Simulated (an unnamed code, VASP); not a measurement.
## One calculation of Au, two programs

File INCAR:

```
ALGO     = Normal         # electronic algorithm
EDIFF    = 1E-6           # SCF threshold, eV
ENCUT    = 520            # plane-wave cutoff, eV
GGA      = CA             # functional
ISIF     = 2              # what is computed and relaxed
ISMEAR   = -1             # smearing method
LASPH    = True           # aspherical terms in the spheres
LCHARG   = False          # write CHGCAR
LREAL    = False          # projectors in reciprocal space
LWAVE    = False          # write WAVECAR
NBANDS   = 18             # bands
NELM     = 80             # most SCF steps
PREC     = Accurate       # precision mode
SIGMA    = 0.1            # smearing width, eV
```

File KPOINTS:

```
k-points
0
Gamma
  13 13 13
```

The input POSCAR:

```
Au
1.0
   -3.0135329648      3.4278849486      1.3567900018
    3.4278849486     -3.0135329648      1.3567900018
    1.9637988134      1.9637988134     -0.5979035845
Au
2
Direct
    0.0073149190      0.9926850810      0.0000000000
    0.7426850810      0.2573149190      0.5000000000
```

Input for the unnamed code:

```yaml
crystal:
  lattice:
    - [-3.0135329648, 3.4278849486, 1.3567900018]
    - [3.4278849486, -3.0135329648, 1.3567900018]
    - [1.9637988134, 1.9637988134, -0.5979035845]
  atoms:
    - { symbol: Au, position: [0.007314919, 0.992685081, 0.0] }
    - { symbol: Au, position: [0.742685081, 0.257314919, 0.5] }
hamiltonian:
  xc: lda
  pseudopotentials:
    kind: paw
    paw:
      Au: "pseudopotentials/Au.paw"
basis:
  ecutwfc: 420
  fft_grid_basis: typed
kpoints:
  mp_grid: { grid: [13, 13, 13], shift: [0, 0, 0] }
magnetization:
  spin_polarized: false
scf:
  occupations: { method: fermi_dirac, width: 0.1 }
  lower_state_search: "off"
output:
  stress: true
  write_density: true
  write_potential: true
  elf: true
  volumetric_format: npy
```

Alike in both runs: task single point; functional LDA; k mesh 13 × 13 × 13; occupations fermi-dirac, width 0.1 eV; no spin polarisation.

|  | VASP | unnamed code |
| --- | --- | --- |
| version | VASP 6.6.1 | unnamed code |
| potentials or method | VASP PAW LDA potentials, release 64 (Au), cutoff 520 eV | plane waves (420 eV) with PAW, scalar-relativistic |
| valence electrons in the cell | 22 | 38 |

VASP gave:

```
pressure (GPa)                                                : -6.0
traceless stress, the component that is largest in VASP (GPa) : 0.62
```

**Question.** Which values does the unnamed code return?

**Answer.** Pressure (GPa): -6.4; traceless stress, the component that is largest in VASP (GPa): 0.61.

LDA's correlation is that of Perdew and Zunger in VASP and of Perdew and Wang (1992) in the unnamed code. VASP's potentials hold 22 valence electrons a cell and the unnamed code's 38, so a difference there can come from the potentials and not from the codes.

Spin-orbit coupling is off throughout.
